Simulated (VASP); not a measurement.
# Cs2AgBiBr6 (Fm-3m) in VASP: a series of runs

The runs below take Cs2AgBiBr6 through relaxation of cell and atoms, with PBE, r2SCAN.

Everything below comes from runs of VASP 6.6.1. Logs are shortened: lines on timing, memory, paths and dates and some standing lists are left out, and cuts for length are marked.

**1. The cell of the first run**

Symmetry: Fm-3m, No. 225, cubic system. Conventional cell: a = 11.232 Å, b = 11.232 Å, c = 11.232 Å, α = 90.00°, β = 90.00°, γ = 90.00°. Within 3.7 Å of Bi (site symmetry m-3m) lie 6 Br at 2.81 Å. Cs (site symmetry -43m) has 12 Br at 3.97 Å and 4 Bi at 4.86 Å and 4 Ag at 4.86 Å within 5.2 Å. Within 3.7 Å of Ag (site symmetry m-3m) lie 6 Br at 2.80 Å. Within 3.7 Å of Br (site symmetry 4mm) lie 1 Ag at 2.80 Å and 1 Bi at 2.81 Å.

**2. Relaxation of cell and atoms, PBE**

Input file INCAR:

```
ALGO = Normal ; EDIFF = 1E-7
EDIFFG = -0.01 ; ENCUT = 600
GGA = PE ; IBRION = 2
ISIF = 3 ; ISMEAR = -1
LASPH = T ; LCHARG = F
LREAL = F ; LWAVE = F
NELM = 100 ; NSW = 60
PREC = Accurate ; SIGMA = 0.05
```

Input file KPOINTS:

```
k-points
0
Gamma
  4 4 4
```

Input file POSCAR:

```
Cs2AgBiBr6
1.0
    0.0000000000      5.6161000000      5.6161000000
    5.6161000000      0.0000000000      5.6161000000
    5.6161000000      5.6161000000      0.0000000000
Bi Cs Ag Br
1 2 1 6
Direct
    0.0000000000      0.0000000000      0.0000000000
    0.7500000000      0.7500000000      0.7500000000
    0.2500000000      0.2500000000      0.2500000000
    0.5000000000      0.5000000000      0.5000000000
    0.7494500000      0.7494500000      0.2505500000
    0.2505500000      0.2505500000      0.7494500000
    0.7494500000      0.2505500000      0.2505500000
    0.7494500000      0.2505500000      0.7494500000
    0.2505500000      0.7494500000      0.7494500000
    0.2505500000      0.7494500000      0.2505500000
```

Potentials or basis: VASP PAW PBE potentials, release 64 (Bi_d, Cs_sv, Ag, Br).

Started as:

```bash
$ cat potpaw_PBE.64/Bi_d/POTCAR potpaw_PBE.64/Cs_sv/POTCAR potpaw_PBE.64/Ag/POTCAR potpaw_PBE.64/Br/POTCAR > POTCAR
$ mpirun -np 1 vasp_std > vasp.out
```

OUTCAR:

```text
EDIFF = 1E-7
   EDIFFG = -0.01
   ENCUT = 600
   GGA = PE
   IBRION = 2
   ISIF = 3
   ISMEAR = -1
   LASPH = T
   LREAL = F
   NELM = 100
   NSW = 60
   PREC = Accurate

 ion  position               nearest neighbor table
   1  0.000  0.000  0.000-   5 2.81   6 2.81   7 2.81   8 2.81   9 2.81  10 2.81
   2  0.750  0.750  0.750-
   3  0.250  0.250  0.250-
   4  0.500  0.500  0.500-   5 2.80   6 2.80   7 2.80   8 2.80   9 2.80  10 2.80
   5  0.749  0.749  0.251-   4 2.80   1 2.81
   6  0.251  0.251  0.749-   4 2.80   1 2.81
   7  0.749  0.251  0.251-   4 2.80   1 2.81
   8  0.749  0.251  0.749-   4 2.80   1 2.81
   9  0.251  0.749  0.749-   4 2.80   1 2.81
  10  0.251  0.749  0.251-   4 2.80   1 2.81

  LATTYP: Found a face centered cubic cell.
 ALAT       =    11.2322000000

  Lattice vectors:

 A1 = (   0.0000000000,   5.6161000000,   5.6161000000)
 A2 = (   5.6161000000,   0.0000000000,   5.6161000000)
 A3 = (   5.6161000000,   5.6161000000,   0.0000000000)

Analysis of symmetry for initial positions (statically):
=====================================================================
 Subroutine PRICEL returns:
 Original cell was already a primitive cell.

 Routine SETGRP: Setting up the symmetry group for a
 face centered cubic supercell.

 Subroutine GETGRP returns: Found 48 space group operations
 (whereof 48 operations were pure point group operations)
 out of a pool of 48 trial point group operations.

The static configuration has the point symmetry O_h .

Analysis of symmetry for dynamics (positions and initial velocities):
=====================================================================
 Subroutine PRICEL returns:
 Original cell was already a primitive cell.

 Routine SETGRP: Setting up the symmetry group for a
 face centered cubic supercell.

 Subroutine GETGRP returns: Found 48 space group operations
 (whereof 48 operations were pure point group operations)
 out of a pool of 48 trial point group operations.

The dynamic configuration has the point symmetry O_h .

 Subroutine INISYM returns: Found 48 space group operations
 (whereof 48 operations are pure point group operations),
 and found     1 'primitive' translations

----------------------------------------------------------------------------------------

                                     Primitive cell

  volume of cell :     354.2701

  direct lattice vectors                    reciprocal lattice vectors
[... 75 lines left out ...]
   NGXF,Y,Z  is equivalent  to a cutoff of  26.79, 26.79, 26.79 a.u.
 SYSTEM =  unknown system
   PREC   = accura    normal or accurate (medium, high low for compatibility)
   ISTART =      0    job   : 0-new  1-cont  2-samecut
   ICHARG =      2    charge: 1-file 2-atom 10-const
   ISPIN  =      1    spin polarized calculation?
   LNONCOLLINEAR =      F non collinear calculations
   LSORBIT =      F    spin-orbit coupling
   LASPH  =      T    aspherical Exc in radial PAW
   ENCUT  =  600.0 eV  44.10 Ry    6.64 a.u.  15.86 15.86 15.86*2*pi/ulx,y,z
   NELM   =    100;   NELMIN=  2; NELMDL= -5     # of ELM steps
   EDIFF  = 0.1E-06   stopping-criterion for ELM
   LREAL  =      F    real-space projection
   EDIFFG = -.1E-01   stopping-criterion for IOM
   NSW    =     60    number of steps for IOM
   IBRION =      2    ionic relax: 0-MD 1-quasi-New 2-CG
   NFREE  =      1    steps in history (QN), initial steepest desc. (CG)
   ISIF   =      3    stress and relaxation
   ISYM   =      2    0-nonsym 1-usesym 2-fastsym
   POTIM  = 0.5000    time-step for ionic-motion
   TEBEG  =    0.0;   TEEND  =   0.0 temperature during run
   PSTRESS=    0.0 pullay stress
   NELECT =      86.0000    total number of electrons
   NUPDOWN=      -1.0000    fix difference up-down
   EMIN   =  10.00;   EMAX   =-10.00  energy-range for DOS
   EFERMI =   0.00;   METHOD = LEGACY
   ISMEAR =    -1;   SIGMA  =   0.05  broadening in eV -4-tet -1-fermi 0-gaus
   EFERMI_NEDOS =   21; number of points for ismear=-14 and -15
   IALGO  =     38    algorithm
   IMIX   =      4    mixing-type and parameters
     AMIX     =   0.40;   BMIX     =  1.00
     AMIX_MAG =   1.60;   BMIX_MAG =  1.00
  volume/ion in A,a.u.               =      35.43       239.07
  Fermi-wavevector in a.u.,A,eV,Ry     =   1.021244  1.929871 14.190049  1.042939
  Thomas-Fermi vector in A             =   2.154858
   LORBIT       =      0    0 simple, 1 ext, 2 COOP (PROOUT), +10 PAW based schemes
   GGA     = PE    functional components
   LHFCALC =     F    Hartree Fock is set to
   AEXX    =    0.0000 exact exchange contribution
   IVDW    =     0    specifies the selected vdW correction
   LEPSILON=     F    determine dielectric tensor
   LRPA    =     F    only Hartree local field effects (RPA)
 conjugate gradient relaxation of ions
 non-spin polarized calculation
  energy-cutoff  :      600.00
  volume of cell :      354.27
 maximum number of plane-waves:     11858
   NGX = 31   NGY = 31   NGZ = 31

--------------------------------------- Ionic step        1  -------------------------------------------

 number of electron      85.9999996 magnetization

 Free energy of the ion-electron system (eV)
  ---------------------------------------------------
  ext. energy  EPLUGINS =         0.00000000
  ---------------------------------------------------
  free energy    TOTEN  =       -29.47640610 eV

  energy without entropy =      -29.47640557  energy(sigma->0) =      -29.47640584

------------------------ aborting loop because EDIFF is reached ----------------------------------------

  FORCE on cell =-STRESS in cart. coord.  units (eV):
  Direction    XX          YY          ZZ          XY          YZ          ZX
  --------------------------------------------------------------------------------------
  -------------------------------------------------------------------------------------
  Total        4.1329310      4.1329310      4.1329310      0.0000000      0.0000000     -0.0000000
  in kB       18.6910734     18.6910734     18.6910734      0.0000000      0.0000000     -0.0000000
  external PRESSURE =      18.6910734 kB  Pullay stress =       0.0000000 kB
[... 207 lines left out ...]
--------------------------------------- Ionic step        6  -------------------------------------------

 number of electron      86.0000006 magnetization

 Free energy of the ion-electron system (eV)
  ---------------------------------------------------
  ext. energy  EPLUGINS =         0.00000000
  ---------------------------------------------------
  free energy    TOTEN  =       -29.61400585 eV

  energy without entropy =      -29.61400553  energy(sigma->0) =      -29.61400569

 E-fermi :   1.4539     XC(G=0):  -7.8896

 val. band max:        0.7909074435   @ k =   0.5000   0.5000   0.0000
 cond. band min:       2.1161828501   @ k =   0.5000   0.0000   0.0000
 fundamental gap:      1.3252754066
 Fermi energy:         1.4539439128

 k-point     1 :       0.0000    0.0000    0.0000
  band No.  band energies     occupation
      1     -22.2268      2.00000
      2     -22.2268      2.00000
      3     -22.2036      2.00000
      4     -22.2036      2.00000
      5     -22.2036      2.00000
      6     -19.8457      2.00000
[... 458 lines left out ...]
  FREE ENERGIE OF THE ION-ELECTRON SYSTEM (eV)
  ---------------------------------------------------
  free  energy   TOTEN  =       -29.6140058502 eV

  energy  without entropy=      -29.6140055297  energy(sigma->0) =      -29.61400569

 reached required accuracy - stopping structural energy minimisation
```

Wall time 9 min (1 thread of Intel Xeon 6975P-C (Granite Rapids), shared host); peak memory 0.76 GiB.

What came out:

```yaml
Free_energy: -29.6140 eV
Relaxed_volume: 37.74 Å³/atom
Relaxed_cell: a = 8.112 Å, b = 8.112 Å, c = 8.112 Å, α = 60.00°, β = 60.00°, γ = 60.00°
Space_group_after_relaxing_to_0.1_Å: Fm-3m (No. 225)
Energy_gained_by_relaxing: 13.8 meV/atom
Ionic_steps: 6
Pressure_after_relaxing: 0.0 GPa
Band_gap_on_the_k_mesh: 1.33 eV (least direct gap 2.38 eV)
```

Step by step:
| step | energy change (eV) | largest force (eV/Å) | pressure (GPa) | volume (Å³) |
| --- | --- | --- | --- | --- |
| 1 | 0.0000 | 0.2944 | 1.87 | 354.27 |
| 2 | -0.1367 | 0.0212 | 0.09 | 375.89 |
| 3 | -0.1370 | 0.0348 | 0.02 | 376.99 |
| 4 | -0.1370 | 0.0291 | 0.05 | 376.53 |
| 5 | -0.1373 | 0.0189 | 0.04 | 376.84 |
| 6 | -0.1376 | 0.0008 | 0.03 | 377.43 |

Final structure:
```
CELL_PARAMETERS angstrom
0.00000 5.73590 5.73590
5.73590 0.00000 5.73590
5.73590 5.73590 0.00000
ATOMIC_POSITIONS crystal
Bi 0.00000 0.00000 0.00000
Cs 0.75000 0.75000 0.75000
Cs 0.25000 0.25000 0.25000
Ag 0.50000 0.50000 0.50000
Br 0.74857 0.74857 0.25143
Br 0.25143 0.25143 0.74857
Br 0.74857 0.25143 0.25143
Br 0.74857 0.25143 0.74857
Br 0.25143 0.74857 0.74857
Br 0.25143 0.74857 0.25143
```

Levels at points of the mesh, in eV from the valence-band top:
```
           k point  band 41  band 42  band 43  band 44  band 45  band 46
(0.00, 0.00, 0.00)    -0.99    -0.56    -0.56     2.33     2.33     2.33
(0.50, 0.00, 0.00)    -1.26    -1.06    -1.06     1.33     3.54     3.54
(0.50, 0.50, 0.00)    -1.01    -0.56     0.00     2.76     2.76     3.08
```

Caveat: spin-orbit coupling is left out, which moves the levels of the heavy elements. Zero-point motion and thermal expansion aren't in these numbers.

(Part 1 of 2 ends here.)
